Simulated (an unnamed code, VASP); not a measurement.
**One calculation of Sc, two programs**

File INCAR:

```
SYSTEM = Sc
PREC = Accurate ; ENCUT = 500
EDIFF = 1E-6 ; ISMEAR = -1
SIGMA = 0.05 ; LREAL = .False.
LASPH = .True. ; NELM = 120
ALGO = Normal ; ISIF = 2
LWAVE = .False. ; LCHARG = .False.
NBANDS = 12 ; GGA_COMPAT = .False.
```

The input KPOINTS:

```
Automatic mesh
0
Gamma
  15 15 15
  0 0 0
```

POSCAR

```
Sc
1.0
    2.7970795086      0.0000000000      0.0000000000
    0.0000000000      2.7970795086      0.0000000000
    0.0000000000      0.0000000000      2.7970795086
Sc
1
Direct
    0.0000000000      0.0000000000      0.0000000000
```

Input for the unnamed code:

```yaml
crystal:
  lattice:
    - [2.7970795086, 0.0, 0.0]
    - [0.0, 2.7970795086, 0.0]
    - [0.0, 0.0, 2.7970795086]
  atoms:
    - { symbol: Sc, position: [0.0, 0.0, 0.0] }
kpoints:
  mp_grid: { grid: [15, 15, 15] }
scf:
  occupations: { method: fermi_dirac, width: 0.05 }
hamiltonian:
  xc: lda
  pseudopotentials: { kind: all_electron, datasets: crystal }
output:
  forces: true
  stress: true
  eigenvalues: true
```

Alike in both runs: task single point; functional LDA; k mesh 15 × 15 × 15; occupations fermi-dirac, width 0.05 eV; no spin polarisation.

|  | VASP | unnamed code |
| --- | --- | --- |
| version | VASP 6.6.1 | unnamed code |
| potentials or method | VASP PAW LDA potentials, release 64 (Sc_sv), cutoff 500 eV | all-electron PAW with datasets made for the crystal, scalar-relativistic |

|  | VASP | unnamed code | unnamed code less VASP |
| --- | --- | --- | --- |
| pressure (GPa) | 2.4 | 2.3 | -0.09 |

LDA's correlation is that of Perdew and Zunger in VASP and of Perdew and Wang (1992) in the unnamed code. The unnamed code ran all-electron here, and VASP with PAW potentials.

How long it took:

- unnamed code: 6.2 s of wall time on 1 thread of an Arm Neoverse V1, started by `dft run input.yaml --threads 1 --pin off --max-ram 2048MiB --backend cpu --events-out ev --progress --plain --runs-dir out`.

Each time is that of a single run on a shared host, so it is rough. A time includes anything else that the run computed. The unnamed code was a development build. These times show the scale of the cost.
